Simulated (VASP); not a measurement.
Here is a VASP 6.6.1 calculation.

The input INCAR:

```
SYSTEM = Co
PREC = Accurate ; ENCUT = 520
EDIFF = 1E-6 ; ISMEAR = -1
SIGMA = 0.1 ; LREAL = .FALSE.
LASPH = .TRUE. ; NELM = 60
ALGO = Normal ; ISIF = 2
LWAVE = .FALSE. ; LCHARG = .FALSE.
GGA = B5 ; ALDAX = 1.0
AGGAX = 1.0 ; AGGAC = 1.0
ALDAC = 0.0 ; NBANDS = 16
```

File KPOINTS:

```
Automatic mesh
0
G
  16 16 11
  0 0 0
```

File POSCAR:

```
Co
1.0
   -2.2420559190      2.2420737525      1.2759921885
    2.2420737525     -2.2420559190      1.2759921885
    2.2429990139      2.2429990139     -1.2759595264
Co
2
Direct
    0.0000023959      0.9999976041      1.0000000000
    0.7499976041      0.2500023959      0.5000000000
```

Potentials or basis: VASP PAW PBE potentials, release 64 (Co).

Command:

```sh
$ cat potpaw_PBE.64/Co/POTCAR > POTCAR
$ mpirun -np 1 vasp_std > vasp.out
```

**Question.** What does it give for the pressure?

**Answer.** -11.5 GPa.

**Question.** What does it give for the band gap on the k mesh?

**Answer.** Zero (bands 9 and 10 overlap by 1.07 eV).

Stress tensor (GPa, compression positive):
```
-11.85   0.00   0.00
  0.00 -11.85   0.00
  0.00   0.00 -10.73
```

Caveat: the cell stands under tension; the PAW data sets were made with another functional, which shifts forces and pressure a little; the run has no spin polarisation. Spin polarisation is off, so any magnetic state and its effect on volume and gap are missing.

Run time: the BLYP single point behind this (2 atoms in its input) took 7.5 min on one MPI rank of Intel Xeon 8259CL. The host was shared, so the time is rough.
